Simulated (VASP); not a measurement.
# BaH4 (R-3m) in VASP: notebook

BaH4 is run at these levels: PBE; tasks: single point.

All numbers are computed with VASP 6.6.1; they aren't measurements. Logs are shortened: lines on timing, memory, paths and dates and some standing lists are left out, and cuts for length are marked.

**1. The cell of the first run**

The structure is trigonal, space group R-3m (No. 166). Conventional cell: a = 4.582 Å, b = 4.582 Å, c = 10.603 Å, α = 90.00°, β = 90.00°, γ = 120.00°. Ba (site symmetry -3m) has 20 H at 2.75 to 3.41 Å within 3.6 Å. Within 3.1 Å of H (site symmetry 3m) lie 11 H at 2.17 to 3.08 Å and 4 Ba at 2.75 to 2.76 Å. Within 1.1 Å of H (site symmetry 3m) lie 1 H at 0.77 Å.

**2. Single point, PBE**

INCAR

```
SYSTEM = BaH4
ALGO = Normal ; EDIFF = 1E-6
ENCUT = 500 ; GGA = PE
GGA_COMPAT = .False. ; ISIF = 2
ISMEAR = 0 ; LASPH = .True.
LCHARG = .False. ; LREAL = .False.
LWAVE = .False. ; NBANDS = 15
NELM = 120 ; PREC = Accurate
SIGMA = 0.01
```

KPOINTS

```
k-points
0
Gamma
  6 6 6
  0 0 0
```

POSCAR

```
BaH4
1.0
    2.2909126955      1.3226590615      3.5344302623
   -2.2909126955      1.3226590615      3.5344302623
    0.0000000000     -2.6453181229      3.5344302623
Ba H
1 4
Direct
    0.0000000000      0.0000000000      0.0000000000
    0.7407963546      0.7407963546      0.7407963546
    0.2592036454      0.2592036454      0.2592036454
    0.4636660222      0.4636660222      0.4636660222
    0.5363339778      0.5363339778      0.5363339778
```

Potentials or basis: VASP PAW PBE potentials, release 64 (Ba_sv, H).

Launch:

```console
$ cat potpaw_PBE.64/Ba_sv/POTCAR potpaw_PBE.64/H/POTCAR > POTCAR
$ mpirun -np 1 vasp_std > vasp.out
```

OUTCAR:

```text
SYSTEM = BaH4
   EDIFF = 1E-6
   ENCUT = 500
   GGA = PE
   ISIF = 2
   ISMEAR = 0
   LASPH = .True.
   LREAL = .False.
   NELM = 120
   PREC = Accurate

 ion  position               nearest neighbor table
   1  0.000  0.000  0.000-   2 2.75   3 2.75   2 2.76   2 2.76   3 2.76   3 2.76   2 2.76   3 2.76

   2  0.741  0.741  0.741-   1 2.75   1 2.76   1 2.76   1 2.76
   3  0.259  0.259  0.259-   1 2.75   1 2.76   1 2.76   1 2.76
   4  0.464  0.464  0.464-   5 0.77
   5  0.536  0.536  0.536-   4 0.77

  LATTYP: Found a trigonal (rhomboedric) cell.
 ALAT       =     4.4147372799
 COS(alpha) =     0.4614359679

  Lattice vectors:

 A1 = (   2.2909126955,   1.3226590615,   3.5344302623)
 A2 = (  -2.2909126955,   1.3226590615,   3.5344302623)
 A3 = (   0.0000000000,  -2.6453181229,   3.5344302623)

Analysis of symmetry for initial positions (statically):
=====================================================================
 Subroutine PRICEL returns:
 Original cell was already a primitive cell.

 Routine SETGRP: Setting up the symmetry group for a
 trigonal (rhombohedral) supercell.

 Subroutine GETGRP returns: Found 12 space group operations
 (whereof 12 operations were pure point group operations)
 out of a pool of 12 trial point group operations.

The static configuration has the point symmetry D_3d.

Analysis of symmetry for dynamics (positions and initial velocities):
=====================================================================
 Subroutine PRICEL returns:
 Original cell was already a primitive cell.

 Routine SETGRP: Setting up the symmetry group for a
 trigonal (rhombohedral) supercell.

 Subroutine GETGRP returns: Found 12 space group operations
 (whereof 12 operations were pure point group operations)
 out of a pool of 12 trial point group operations.

The dynamic configuration has the point symmetry D_3d.

 Subroutine INISYM returns: Found 12 space group operations
 (whereof 12 operations are pure point group operations),
 and found     1 'primitive' translations

----------------------------------------------------------------------------------------

                                     Primitive cell

  volume of cell :      64.2580

  direct lattice vectors                    reciprocal lattice vectors
     2.290912695  1.322659062  3.534430262     0.218253625  0.126008789  0.094310344
    -2.290912695  1.322659062  3.534430262    -0.218253625  0.126008789  0.094310344
     0.000000000 -2.645318123  3.534430262     0.000000000 -0.252017578  0.094310344

  length of vectors
     4.414737280  4.414737280  4.414737280     0.269086047  0.269086047  0.269086047

  position of ions in fractional coordinates (direct lattice)
     0.000000000  0.000000000  0.000000000
     0.740796355  0.740796355  0.740796355
     0.259203645  0.259203645  0.259203645
     0.463666022  0.463666022  0.463666022
     0.536333978  0.536333978  0.536333978

  ion indices of the primitive-cell ions
   primitive index   ion index
                 1           1
                 2           2
                 3           3
                 4           4
                 5           5

----------------------------------------------------------------------------------------

 KPOINTS: k-points

Automatic generation of k-mesh.
 Grid dimensions read from file:
 generate k-points for:    6    6    6

 Generating k-lattice:

  Cartesian coordinates                     Fractional coordinates (reciprocal lattice)
     0.036375604  0.021001465  0.015718391     0.166666667  0.000000000  0.000000000
    -0.036375604  0.021001465  0.015718391     0.000000000  0.166666667  0.000000000
     0.000000000 -0.042002930  0.015718391     0.000000000  0.000000000  0.166666667

  Length of vectors
     0.044847674  0.044847674  0.044847674

  Shift w.r.t. Gamma in fractional coordinates (k-lattice)
     0.000000000  0.000000000  0.000000000

 Subroutine IBZKPT returns following result:
 ===========================================

 Found     32 irreducible k-points:

 Following reciprocal coordinates:
            Coordinates               Weight
  0.000000  0.000000  0.000000      1.000000
  0.166667  0.000000  0.000000      6.000000
  0.333333 -0.000000 -0.000000      6.000000
  0.500000  0.000000  0.000000      3.000000
  0.166667  0.166667  0.000000      6.000000
  0.333333  0.166667  0.000000     12.000000
[... 16 lines left out ...]
  0.500000  0.500000  0.166667      6.000000
 -0.333333  0.500000  0.166667     12.000000
 [... further k-points ...]
   k-points           NKPTS =     32   k-points in BZ     NKDIM =     32   number of bands    NBANDS=     15
   number of dos      NEDOS =    301   number of ions     NIONS =      5
   total plane-waves  NPLWV =  32768
   dimension x,y,z NGX =    32 NGY =   32 NGZ =   32
   dimension x,y,z NGXF=    64 NGYF=   64 NGZF=   64
   ions per type =               1   4
   NGX,Y,Z   is equivalent  to a cutoff of  12.05, 12.05, 12.05 a.u.
   NGXF,Y,Z  is equivalent  to a cutoff of  24.10, 24.10, 24.10 a.u.
 SYSTEM =  BaH4
   PREC   = accura    normal or accurate (medium, high low for compatibility)
   ISTART =      0    job   : 0-new  1-cont  2-samecut
   ICHARG =      2    charge: 1-file 2-atom 10-const
   ISPIN  =      1    spin polarized calculation?
   LNONCOLLINEAR =      F non collinear calculations
   LSORBIT =      F    spin-orbit coupling
   LASPH  =      T    aspherical Exc in radial PAW
   ENCUT  =  500.0 eV  36.75 Ry    6.06 a.u.   8.05  8.05  8.05*2*pi/ulx,y,z
   NELM   =    120;   NELMIN=  2; NELMDL= -5     # of ELM steps
   EDIFF  = 0.1E-05   stopping-criterion for ELM
   LREAL  =      F    real-space projection
   EDIFFG = 0.1E-04   stopping-criterion for IOM
   NSW    =      0    number of steps for IOM
   IBRION =     -1    ionic relax: 0-MD 1-quasi-New 2-CG
   NFREE  =      0    steps in history (QN), initial steepest desc. (CG)
   ISIF   =      2    stress and relaxation
   ISYM   =      2    0-nonsym 1-usesym 2-fastsym
   POTIM  = 0.5000    time-step for ionic-motion
   TEBEG  =    0.0;   TEEND  =   0.0 temperature during run
   PSTRESS=    0.0 pullay stress
   NELECT =      14.0000    total number of electrons
   NUPDOWN=      -1.0000    fix difference up-down
   EMIN   =  10.00;   EMAX   =-10.00  energy-range for DOS
   EFERMI =   0.00;   METHOD = LEGACY
   ISMEAR =     0;   SIGMA  =   0.01  broadening in eV -4-tet -1-fermi 0-gaus
   EFERMI_NEDOS =   21; number of points for ismear=-14 and -15
   IALGO  =     38    algorithm
   IMIX   =      4    mixing-type and parameters
     AMIX     =   0.40;   BMIX     =  1.00
     AMIX_MAG =   1.60;   BMIX_MAG =  1.00
  volume/ion in A,a.u.               =      12.85        86.73
  Fermi-wavevector in a.u.,A,eV,Ry     =   0.985088  1.861547 13.203078  0.970399
  Thomas-Fermi vector in A             =   2.116369
   LORBIT       =      0    0 simple, 1 ext, 2 COOP (PROOUT), +10 PAW based schemes
   GGA     = PE    functional components
   LHFCALC =     F    Hartree Fock is set to
   AEXX    =    0.0000 exact exchange contribution
   IVDW    =     0    specifies the selected vdW correction
   LEPSILON=     F    determine dielectric tensor
   LRPA    =     F    only Hartree local field effects (RPA)
 non-spin polarized calculation
 Gauss-broadening in eV      SIGMA  =   0.01
  energy-cutoff  :      500.00
  volume of cell :       64.26
 maximum number of plane-waves:      1648
   NGX = 17   NGY = 17   NGZ = 17

 number of electron      14.0000001 magnetization

 Free energy of the ion-electron system (eV)
  ---------------------------------------------------
  ext. energy  EPLUGINS =         0.00000000
  ---------------------------------------------------
  free energy    TOTEN  =       -16.78509874 eV

  energy without entropy =      -16.78509874  energy(sigma->0) =      -16.78509874

 E-fermi :   0.6914     XC(G=0):  -8.4299

 val. band max:        0.5334537405   @ k =   0.0000   0.0000   0.0000
 cond. band min:       3.0271426605   @ k =   0.5000   0.0000   0.0000
 fundamental gap:      2.4936889201
 Fermi energy:         0.6914144747

 k-point     1 :       0.0000    0.0000    0.0000
  band No.  band energies     occupation
      1     -26.2748      2.00000
      2     -11.2730      2.00000
      3     -11.2730      2.00000
      4     -11.2479      2.00000
      5      -7.1261      2.00000
      6      -1.0937      2.00000
      7       0.5335      2.00000
      8       3.6845      0.00000
      9       3.6845      0.00000
     10       4.1197      0.00000
     11       5.6590      0.00000
     12       5.6590      0.00000
     13       6.1718      0.00000
     14       8.6391      0.00000
     15       8.6391      0.00000

 k-point     2 :       0.1667    0.0000    0.0000
  band No.  band energies     occupation
      1     -26.2642      2.00000
      2     -11.4574      2.00000
      3     -11.2843      2.00000
      4     -11.2667      2.00000
      5      -6.8819      2.00000
      6      -1.1724      2.00000
      7      -0.0118      2.00000
      8       3.8339      0.00000
      9       3.9728      0.00000
     10       4.7331      0.00000
     11       5.1311      0.00000
     12       5.2421      0.00000
     13       7.7858      0.00000
     14       9.4224      0.00000
     15       9.8719      0.00000

 k-point     3 :       0.3333   -0.0000   -0.0000
  band No.  band energies     occupation
      1     -26.2429      2.00000
      2     -11.7840      2.00000
      3     -11.3065      2.00000
      4     -11.2977      2.00000
      5      -6.4462      2.00000
      6      -1.6865      2.00000
      7      -0.1078      2.00000
      8       3.3066      0.00000
      9       3.6400      0.00000
     10       5.6882      0.00000
     11       5.8588      0.00000
     12       7.0729      0.00000
     13       8.2388      0.00000
     14      10.0721      0.00000
     15      11.1306      0.00000

 k-point     4 :       0.5000    0.0000    0.0000
  band No.  band energies     occupation
      1     -26.2322      2.00000
      2     -11.9298      2.00000
      3     -11.3175      2.00000
      4     -11.3129      2.00000
      5      -6.2466      2.00000
      6      -2.0214      2.00000
      7       0.1284      2.00000
      8       3.0271      0.00000
      9       3.4297      0.00000
     10       6.5129      0.00000
     11       6.5477      0.00000
     12       7.3632      0.00000
     13       9.2377      0.00000
     14       9.6188      0.00000
     15      10.0192      0.00000
[... 307 lines left out ...]
 k-point    22 :      -0.1667    0.3333    0.1667
  band No.  band energies     occupation
      1     -26.2281      2.00000
      2     -11.7325      2.00000
      3     -11.4879      2.00000
      4     -11.3732      2.00000
      5      -6.4894      2.00000
      6      -1.1007      2.00000
      7      -0.8906      2.00000
      8       3.7007      0.00000
      9       4.8654      0.00000
     10       5.3951      0.00000
     11       6.8348      0.00000
     12       7.3279      0.00000
     13       7.7866      0.00000
     14       8.6907      0.00000
     15      10.6150      0.00000

 k-point    23 :       0.5000    0.5000    0.1667
  band No.  band energies     occupation
      1     -26.2164      2.00000
      2     -11.7816      2.00000
      3     -11.4745      2.00000
      4     -11.4325      2.00000
      5      -6.5872      2.00000
      6      -1.4127      2.00000
      7      -0.7577      2.00000
      8       4.5001      0.00000
      9       4.8847      0.00000
     10       5.7969      0.00000
     11       7.2029      0.00000
     12       7.4322      0.00000
     13       8.5917      0.00000
     14       8.6709      0.00000
     15       9.2087      0.00000

 k-point    24 :      -0.3333    0.5000    0.1667
  band No.  band energies     occupation
      1     -26.2148      2.00000
      2     -11.7301      2.00000
      3     -11.5385      2.00000
      4     -11.4712      2.00000
      5      -6.5673      2.00000
      6      -1.2590      2.00000
      7      -0.7354      2.00000
      8       3.7861      0.00000
      9       5.5442      0.00000
     10       6.3086      0.00000
     11       7.1039      0.00000
     12       7.2886      0.00000
     13       7.8821      0.00000
     14       9.0099      0.00000
     15       9.3298      0.00000

 [... further k-points ...]

------------------------ aborting loop because EDIFF is reached ----------------------------------------

  FORCE on cell =-STRESS in cart. coord.  units (eV):
  Direction    XX          YY          ZZ          XY          YZ          ZX
  --------------------------------------------------------------------------------------
  -------------------------------------------------------------------------------------
  Total        0.1441899      0.1441899      0.1251768     -0.0000000      0.0000000      0.0000000
  in kB        3.5951602      3.5951602      3.1210973     -0.0000000      0.0000000      0.0000000
  external PRESSURE =       3.4371392 kB  Pullay stress =       0.0000000 kB

 VOLUME and BASIS-vectors are now :
 -----------------------------------------------------------------------------
  energy-cutoff  :      500.00
  volume of cell :       64.26
      direct lattice vectors                 reciprocal lattice vectors
     2.290912695  1.322659062  3.534430262     0.218253625  0.126008789  0.094310344
    -2.290912695  1.322659062  3.534430262    -0.218253625  0.126008789  0.094310344
     0.000000000 -2.645318123  3.534430262     0.000000000 -0.252017578  0.094310344

 POSITION                                       TOTAL-FORCE (eV/Angst)
 -----------------------------------------------------------------------------------
      0.00000      0.00000      0.00000         0.000000     -0.000000      0.000000
      0.00000      0.00000      7.85488         0.000000     -0.000000     -0.000456
      0.00000      0.00000      2.74841         0.000000      0.000000      0.000456
      0.00000      0.00000      4.91639         0.000000      0.000000      0.016243
      0.00000      0.00000      5.68691         0.000000     -0.000000     -0.016243
 -----------------------------------------------------------------------------------
    total drift:                                0.000000      0.000000     -0.000000

  FREE ENERGIE OF THE ION-ELECTRON SYSTEM (eV)
  ---------------------------------------------------
  free  energy   TOTEN  =       -16.7850987448 eV

  energy  without entropy=      -16.7850987448  energy(sigma->0) =      -16.78509874
```

Wall time 31 s (1 thread of Intel Xeon 8481C, shared host); peak memory 0.19 GiB.

What came out:

```
Free energy            : -16.7851 eV
Pressure               : 0.3 GPa
Largest force          : 0.016 eV/Å
Band gap on the k mesh : 2.49 eV (least direct gap 2.90 eV)
```

Forces in eV/Å, atoms in the order of the input:
```
Ba   0.000  0.000  0.000
H    0.000  0.000  0.000
H    0.000  0.000  0.000
H    0.000  0.000  0.016
H    0.000  0.000 -0.016
```

Levels at points of the mesh, in eV from the valence-band top:
```tsv
k point	band 3	band 4	band 5	band 6	band 7	band 8	band 9	band 10	band 11	band 12
(0.00, 0.00, 0.00)	-11.81	-11.78	-7.66	-1.63	0.00	3.15	3.15	3.59	5.13	5.13
(0.50, 0.00, 0.00)	-11.85	-11.85	-6.78	-2.55	-0.41	2.49	2.90	5.98	6.01	6.83
(0.50, 0.50, 0.00)	-11.99	-11.95	-7.24	-1.98	-1.08	4.31	5.11	5.95	6.25	6.58
(0.50, 0.50, 0.50)	-11.89	-11.89	-6.77	-2.96	-0.42	2.75	2.75	6.04	6.41	6.41
```

Caveat: spin-orbit coupling is left out, which moves the levels of the heavy elements. A k mesh can miss the band edges.

(Continued in part 2 of 2.)
